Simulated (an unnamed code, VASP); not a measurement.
# HfHO2: VASP beside the unnamed code

Contents of INCAR:

```
PREC     = Accurate       # precision mode
ENCUT    = 520            # plane-wave cutoff, eV
EDIFF    = 1E-6           # SCF threshold, eV
ISMEAR   = 0              # smearing method
SIGMA    = 0.05           # smearing width, eV
LREAL    = False          # projectors in reciprocal space
LASPH    = True           # aspherical terms in the spheres
NELM     = 200            # most SCF steps
ALGO     = Normal         # electronic algorithm
ISIF     = 2              # what is computed and relaxed
LWAVE    = False          # write WAVECAR
LCHARG   = True           # write CHGCAR
ISPIN    = 2              # spin polarisation
MAGMOM   = 0 0 0 1        # initial moments
LORBIT   = 11             # projections on sites
LMAXMIX  = 4              # l up to which the mixer works
LDIPOL   = True         
IDIPOL   = 3            
DIPOL    = 0.5 0.5 0.297
GGA      = PE             # functional
IVDW     = 12             # dispersion correction
LELF     = True           # ELF
LVHAR    = True         
LVACPOTAV= True         
NBANDS   = 24             # bands
GGA_COMPAT= False        
NELMDL   = -8
```

File KPOINTS:

```
regular mesh
0
Gamma
  9 9 1
```

File POSCAR:

```
HfHO2
1.0
    3.2429183338      0.0000000000      0.0000000000
   -1.6214591669      2.8084496594      0.0000000000
    0.0000000000      0.0000000000     18.9470812416
Hf O H
1 2 1
Direct
    0.0000000000      0.0000000000      0.2624964002
    0.3333333333      0.6666666667      0.3138784896
    0.6666666667      0.3333333333      0.2111143109
    0.5555555556      0.4444444444      0.4009631428
```

Input for the unnamed code:

```yaml
crystal:
  lattice:
    - [3.2429183338, 0.0, 0.0]
    - [-1.6214591669, 2.8084496594, 0.0]
    - [0.0, 0.0, 18.9470812416]
  atoms:
    - { symbol: Hf, position: [0.0, 0.0, 0.2624964002] }
    - { symbol: O, position: [0.3333333333, 0.6666666667, 0.3138784896] }
    - { symbol: O, position: [0.6666666667, 0.3333333333, 0.2111143109] }
    - { symbol: H, position: [0.5555555556, 0.4444444444, 0.4009631428], spin: 1.0 }
basis:
  ecutwfc: 420
kpoints:
  mp_grid: { grid: [9, 9, 1] }
hamiltonian:
  xc: pbe
  pseudopotentials: { kind: paw, paw: { folder: soft_1 } }
  dispersion: d3bj
scf:
  occupations: { method: gaussian, width: 0.05 }
output:
  forces: true
  eigenvalues: true
  populations: true
magnetization:
  spin_polarized: true
efield:
  axis: 3
  dipole_correction: true
  ramp_width: 0.04
```

Alike in both runs: task single point; functional PBE; dispersion D3(BJ); k mesh 9 × 9 × 1; occupations gaussian, width 0.05 eV; collinear spin.

|  | VASP | unnamed code |
| --- | --- | --- |
| version | VASP 6.6.1 | unnamed code |
| potentials or method | VASP PAW PBE potentials, release 64 (Hf_pv, O, H) | scalar-relativistic, plane waves, PAW |
| plane-wave cutoff (eV) | 520 | 420 |
| valence electrons in the cell | 23 | 39 |

The unnamed code gave:

| Property | Result |
| --- | --- |
| gap on the k mesh at the Fermi level (eV) | 2.40 |
| least direct gap on the mesh (eV) | 2.92 |
| rms of the force components (eV/Å) | 0.181 |
| net moment per atom (μB) | 0.25 |
| size of the moment on the site where the two differ most (μB) | 0.65 |

Task: What did VASP give for the same quantities?

Result: gap on the k mesh at the Fermi level (eV): 2.40; least direct gap on the mesh (eV): 2.89; rms of the force components (eV/Å): 0.232; net moment per atom (μB): 0.25; size of the moment on the site where the two differ most (μB): 0.37.

Site moments also hang on the region over which each program counts them. Atom by atom the forces differ by 0.084 eV/Å (rms over components). VASP's potentials hold 23 valence electrons a cell and the unnamed code's 39, so a difference there can come from the potentials and not from the codes. The unnamed code's warnings: stability check not made.

Spin-orbit coupling is off throughout.

Run times:

- unnamed code: 26 s of wall time on 1 thread of an Arm Neoverse V2, started by `dft run input.yaml --threads 1 --pin off --max-ram 3072MiB --backend cpu --events-out ev --progress --plain --runs-dir out`.

Each run was timed once on a host shared with other jobs, which can slow it. A run may also have computed things that aren't shown. The unnamed code was a development build. These times show the scale of the cost.
